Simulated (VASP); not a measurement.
# Na2Ag (P6/mmm) in VASP: notebook, part 3 of 3

VASP 6.6.1. The steps go on from the part before.

## (6) Relaxation of cell and atoms, PBE

This run uses another cell than the first one, of 24.49 Å³/atom.

INCAR

```
PREC     = Accurate       # precision mode
ENCUT    = 600            # plane-wave cutoff, eV
EDIFF    = 1E-6           # SCF threshold, eV
ISMEAR   = 0              # smearing method
SIGMA    = 0.1            # smearing width, eV
LREAL    = F              # projectors in reciprocal space
LASPH    = T              # aspherical terms in the spheres
NELM     = 80             # most SCF steps
ALGO     = Fast           # electronic algorithm
ISIF     = 3              # what is computed and relaxed
LWAVE    = F              # write WAVECAR
LCHARG   = F              # write CHGCAR
GGA      = PE             # functional
IBRION   = 2              # ionic algorithm
NSW      = 100            # ionic steps
EDIFFG   = -0.01          # ionic threshold
```

KPOINTS

```
Automatic mesh
0
Gamma
  12 12 14
```

POSCAR

```
Na2Ag
1.0
    5.2028399895      0.0000000000      0.0000000000
   -2.6014199948      4.5057916028      0.0000000000
    0.0000000000      0.0000000000      3.1344340014
Na Ag
2 1
Direct
    0.3333333333      0.6666666667      0.5000000000
    0.6666666667      0.3333333333      0.5000000000
    0.0000000000      0.0000000000      0.0000000000
```

Potentials or basis: VASP PAW PBE potentials, release 64 (Na_pv, Ag).

Started as:

```
$ cat potpaw_PBE.64/Na_pv/POTCAR potpaw_PBE.64/Ag/POTCAR > POTCAR
$ mpirun -np 1 vasp_std > vasp.out
```

OUTCAR:

```text
PREC = Accurate
   ENCUT = 600
   EDIFF = 1E-6
   ISMEAR = 0
   LREAL = F
   LASPH = T
   NELM = 80
   ISIF = 3
   GGA = PE
   IBRION = 2
   NSW = 100
   EDIFFG = -0.01

 ion  position               nearest neighbor table
   1  0.333  0.667  0.500-
   2  0.667  0.333  0.500-
   3  0.000  0.000  0.000-

  LATTYP: Found a hexagonal cell.
 ALAT       =     5.2028399895
 C/A-ratio  =     0.6024467421

  Lattice vectors:

 A1 = (   5.2028399895,   0.0000000000,   0.0000000000)
 A2 = (  -2.6014199948,   4.5057916028,   0.0000000000)
 A3 = (   0.0000000000,   0.0000000000,   3.1344340014)

Analysis of symmetry for initial positions (statically):
=====================================================================
 Subroutine PRICEL returns:
 Original cell was already a primitive cell.

 Routine SETGRP: Setting up the symmetry group for a
 hexagonal supercell.

 Subroutine GETGRP returns: Found 24 space group operations
 (whereof 24 operations were pure point group operations)
 out of a pool of 24 trial point group operations.

The static configuration has the point symmetry D_6h.

Analysis of symmetry for dynamics (positions and initial velocities):
=====================================================================
 Subroutine PRICEL returns:
 Original cell was already a primitive cell.

 Routine SETGRP: Setting up the symmetry group for a
 hexagonal supercell.

 Subroutine GETGRP returns: Found 24 space group operations
 (whereof 24 operations were pure point group operations)
 out of a pool of 24 trial point group operations.

The dynamic configuration has the point symmetry D_6h.

 Subroutine INISYM returns: Found 24 space group operations
 (whereof 24 operations are pure point group operations),
 and found     1 'primitive' translations

----------------------------------------------------------------------------------------

                                     Primitive cell

  volume of cell :      73.4803

  direct lattice vectors                    reciprocal lattice vectors
     5.202839990  0.000000000  0.000000000     0.192202720  0.110968292  0.000000000
    -2.601419995  4.505791603  0.000000000     0.000000000  0.221936585  0.000000000
     0.000000000  0.000000000  3.134434001     0.000000000  0.000000000  0.319036866

  length of vectors
     5.202839990  5.202839990  3.134434001     0.221936585  0.221936585  0.319036866

  position of ions in fractional coordinates (direct lattice)
     0.333333333  0.666666667  0.500000000
     0.666666667  0.333333333  0.500000000
     0.000000000  0.000000000  0.000000000

  ion indices of the primitive-cell ions
   primitive index   ion index
                 1           1
                 2           2
                 3           3

----------------------------------------------------------------------------------------

[... 31 lines left out ...]
  0.416667 -0.000000  0.000000      6.000000
[... 16 lines left out ...]
  0.250000 -0.000000  0.071429     12.000000
  0.333333  0.000000  0.071429     12.000000
 [... further k-points ...]
   k-points           NKPTS =    152   k-points in BZ     NKDIM =    152   number of bands    NBANDS=     16
   number of dos      NEDOS =    301   number of ions     NIONS =      3
   total plane-waves  NPLWV =  49392
   dimension x,y,z NGX =    42 NGY =   42 NGZ =   28
   dimension x,y,z NGXF=    84 NGYF=   84 NGZF=   56
   ions per type =               2   1
   NGX,Y,Z   is equivalent  to a cutoff of  13.42, 13.42, 14.85 a.u.
   NGXF,Y,Z  is equivalent  to a cutoff of  26.84, 26.84, 29.70 a.u.
 SYSTEM =  unknown system
   PREC   = accura    normal or accurate (medium, high low for compatibility)
   ISTART =      0    job   : 0-new  1-cont  2-samecut
   ICHARG =      2    charge: 1-file 2-atom 10-const
   ISPIN  =      1    spin polarized calculation?
   LNONCOLLINEAR =      F non collinear calculations
   LSORBIT =      F    spin-orbit coupling
   LASPH  =      T    aspherical Exc in radial PAW
   ENCUT  =  600.0 eV  44.10 Ry    6.64 a.u.  10.39 10.39  6.26*2*pi/ulx,y,z
   NELM   =     80;   NELMIN=  2; NELMDL= -5     # of ELM steps
   EDIFF  = 0.1E-05   stopping-criterion for ELM
   LREAL  =      F    real-space projection
   EDIFFG = -.1E-01   stopping-criterion for IOM
   NSW    =    100    number of steps for IOM
   IBRION =      2    ionic relax: 0-MD 1-quasi-New 2-CG
   NFREE  =      1    steps in history (QN), initial steepest desc. (CG)
   ISIF   =      3    stress and relaxation
   ISYM   =      2    0-nonsym 1-usesym 2-fastsym
   POTIM  = 0.5000    time-step for ionic-motion
   TEBEG  =    0.0;   TEEND  =   0.0 temperature during run
   PSTRESS=    0.0 pullay stress
   NELECT =      25.0000    total number of electrons
   NUPDOWN=      -1.0000    fix difference up-down
   EMIN   =  10.00;   EMAX   =-10.00  energy-range for DOS
   EFERMI =   0.00;   METHOD = LEGACY
   ISMEAR =     0;   SIGMA  =   0.10  broadening in eV -4-tet -1-fermi 0-gaus
   EFERMI_NEDOS =   21; number of points for ismear=-14 and -15
   IALGO  =     68    algorithm
   IMIX   =      4    mixing-type and parameters
     AMIX     =   0.40;   BMIX     =  1.00
     AMIX_MAG =   1.60;   BMIX_MAG =  1.00
  volume/ion in A,a.u.               =      24.49       165.29
  Fermi-wavevector in a.u.,A,eV,Ry     =   1.142873  2.159717 17.771365  1.306158
  Thomas-Fermi vector in A             =   2.279570
   LORBIT       =      0    0 simple, 1 ext, 2 COOP (PROOUT), +10 PAW based schemes
   GGA     = PE    functional components
   LHFCALC =     F    Hartree Fock is set to
   AEXX    =    0.0000 exact exchange contribution
   IVDW    =     0    specifies the selected vdW correction
   LEPSILON=     F    determine dielectric tensor
   LRPA    =     F    only Hartree local field effects (RPA)
 conjugate gradient relaxation of ions
 non-spin polarized calculation
 RMM-DIIS sequential band-by-band and
 Gauss-broadening in eV      SIGMA  =   0.10
  energy-cutoff  :      600.00
  volume of cell :       73.48
 maximum number of plane-waves:      2484
 NGX is ok and might be reduce to    42

--------------------------------------- Ionic step        1  -------------------------------------------

 number of electron      25.0000012 magnetization

 Free energy of the ion-electron system (eV)
  ---------------------------------------------------
  ext. energy  EPLUGINS =         0.00000000
  ---------------------------------------------------
  free energy    TOTEN  =        -5.26481045 eV

  energy without entropy =       -5.26034573  energy(sigma->0) =       -5.26257809

------------------------ aborting loop because EDIFF is reached ----------------------------------------

  FORCE on cell =-STRESS in cart. coord.  units (eV):
  Direction    XX          YY          ZZ          XY          YZ          ZX
  --------------------------------------------------------------------------------------
  -------------------------------------------------------------------------------------
  Total        0.0047921      0.0047921     -0.1788174     -0.0000000      0.0000000      0.0000000
  in kB        0.1044870      0.1044870     -3.8989685     -0.0000000      0.0000000      0.0000000
  external PRESSURE =      -1.2299981 kB  Pullay stress =       0.0000000 kB
[... 172 lines left out ...]
--------------------------------------- Ionic step        6  -------------------------------------------

 number of electron      25.0000011 magnetization

 Free energy of the ion-electron system (eV)
  ---------------------------------------------------
  ext. energy  EPLUGINS =         0.00000000
  ---------------------------------------------------
  free energy    TOTEN  =        -5.26581584 eV

  energy without entropy =       -5.26091759  energy(sigma->0) =       -5.26336671

 E-fermi :   2.7562     XC(G=0):  -8.5067

 val. band max:        2.7340653692   @ k =   0.5000  -0.0000   0.3571
 cond. band min:       2.7623536900   @ k =   0.1667   0.0833   0.5000
 fundamental gap:      0.0282883208
 Fermi energy:         2.7561563393

 k-point     1 :       0.0000    0.0000    0.0000
  band No.  band energies     occupation
      1     -22.0590      2.00000
      2     -22.0590      2.00000
      3     -21.9757      2.00000
      4     -21.9619      2.00000
      5     -21.9619      2.00000
      6     -21.9553      2.00000
[... 433 lines left out ...]
      3     -21.9785      2.00000
      4     -21.9765      2.00000
      5     -21.9651      2.00000
      6     -21.9545      2.00000
[... 8 lines left out ...]
     15       5.2712      0.00000
     16       8.8765      0.00000

 [... further k-points ...]

------------------------ aborting loop because EDIFF is reached ----------------------------------------

  FORCE on cell =-STRESS in cart. coord.  units (eV):
  Direction    XX          YY          ZZ          XY          YZ          ZX
  --------------------------------------------------------------------------------------
  -------------------------------------------------------------------------------------
  Total        0.0102334      0.0102334      0.0001010     -0.0000000      0.0000000     -0.0000000
  in kB        0.2251071      0.2251071      0.0022220     -0.0000000      0.0000000     -0.0000000
  external PRESSURE =       0.1508121 kB  Pullay stress =       0.0000000 kB
[... 18 lines left out ...]
  FREE ENERGIE OF THE ION-ELECTRON SYSTEM (eV)
  ---------------------------------------------------
  free  energy   TOTEN  =        -5.2658158373 eV

  energy  without entropy=       -5.2609175875  energy(sigma->0) =       -5.26336671

 reached required accuracy - stopping structural energy minimisation
```

Run time: 5.1 min. Hardware: 1 thread of Intel Xeon 6975P-C (Granite Rapids), shared host; peak memory 0.38 GiB.

What came out:

```yaml
Free_energy: -5.2658 eV
Relaxed_volume: 24.28 Å³/atom
Relaxed_cell: a = 5.210 Å, b = 5.210 Å, c = 3.098 Å, α = 90.00°, β = 90.00°, γ = 120.00°
Space_group_after_relaxing_to_0.1_Å: P6/mmm (No. 191)
Energy_gained_by_relaxing: 0.3 meV/atom
Ionic_steps: 6
Pressure_after_relaxing: 0.0 GPa
Band_gap_on_the_k_mesh: zero (an odd number of electrons rules out a gap without spin polarisation)
```

Step by step:
```
step  energy change (eV)  largest force (eV/Å)  pressure (GPa)  volume (Å³)
   1              0.0000                0.0000           -0.12        73.48
   2             -0.0004                0.0000           -0.07        73.28
   3             -0.0009                0.0000           -0.01        72.82
   4             -0.0009                0.0000            0.10        72.60
   5             -0.0009                0.0000            0.07        72.71
   6             -0.0010                0.0000            0.02        72.84
```

Final structure:
```xyz
3
Lattice="5.2102 0.0000 0.0000 -2.6051 4.5121 0.0000 0.0000 0.0000 3.0982" Properties=species:S:1:pos:R:3 pbc="T T T"
Na    0.0000    3.0081    1.5491
Na    2.6051    1.5040    1.5491
Ag    0.0000    0.0000    3.0982
```

## (7) The runs side by side

```tsv
task	cell	k mesh	cutoff (eV)	gap on the mesh (eV)	pressure (GPa)	relaxed volume (Å³/atom)
single point	a = 4.820, b = 4.820, c = 3.064 Å, angles 90.0, 90.0, 120.0°, 3 atoms	6 × 6 × 6	520	none	4.9	-
single point	a = 5.203, b = 5.203, c = 3.134 Å, angles 90.0, 90.0, 120.0°, 3 atoms	6 × 6 × 6	520	none	0.0	-
relaxation of cell and atoms	relaxed from a = 4.820, b = 4.820, c = 3.064 Å, angles 90.0, 90.0, 120.0°, 3 atoms	6 × 6 × 6	600	none	0.0	24.59
single point	a = 5.212, b = 5.212, c = 3.096 Å, angles 90.0, 90.0, 120.0°, 3 atoms	12 × 12 × 14	520	none	0.1	-
relaxation of cell and atoms	relaxed from a = 5.203, b = 5.203, c = 3.134 Å, angles 90.0, 90.0, 120.0°, 3 atoms	12 × 12 × 14	600	none	0.0	24.28
```

Alike in all rows: level PBE; potentials or basis VASP PAW PBE potentials, release 64 (Na_pv, Ag); no spin polarisation; smearing gaussian 0.1 eV.

Caveats: the cell stands under pressure (at least some runs); the volume moved by over 15 % at a fixed basis, so the end points are rough (at least some runs).

Total energies depend on the potentials used, so only differences within one code and one set of settings carry meaning.

The gap in the log of VASP goes by the Fermi energy; the results here count the filled bands.